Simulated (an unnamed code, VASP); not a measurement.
## Ta in VASP and in the unnamed code

```
CELL_PARAMETERS angstrom
-1.65128 1.65128 1.65128
1.65128 -1.65128 1.65128
1.65128 1.65128 -1.65128
ATOMIC_POSITIONS crystal
Ta 0.00000 0.00000 0.00000
```

Alike in both runs: task relaxation of cell and atoms; functional PBE; dispersion D3(BJ); k mesh 12 × 12 × 12; occupations fermi-dirac, width 0.1 eV; no spin polarisation.

|  | VASP | unnamed code |
| --- | --- | --- |
| version | VASP 6.6.1 | unnamed code |
| potentials or method | VASP PAW PBE potentials, release 64 (Ta_pv), cutoff 500 eV | plane waves, PAW |
| valence electrons in the cell | 11 | 13 |

|  | VASP | unnamed code | unnamed code less VASP |
| --- | --- | --- | --- |
| relaxed volume (Å³/atom) | 17.73 | 17.71 | -0.015 |
| relaxed length of the cell vector where the two differ most in proportion (Å) | 2.845 | 2.844 | -0.0008 |

VASP's potentials hold 11 valence electrons a cell and the unnamed code's 13, so a difference there can come from the potentials and not from the codes. The unnamed code's warnings: stress scf threshold loose.

Spin-orbit coupling is off throughout.

Run times:

|  | VASP | unnamed code |
| --- | --- | --- |
| wall time | not given | 3.8 s |
| run on | 1 core | 1 thread |
| processor | Intel Xeon 8259CL | Arm Neoverse V1 |
| launch command | `mpirun -np 1 vasp_std > vasp.out` | not recorded |

Each time is that of a single run on a host shared with other jobs, which can slow it. The unnamed code's time covers its whole relaxation, of 5 steps. The unnamed code was a development build.
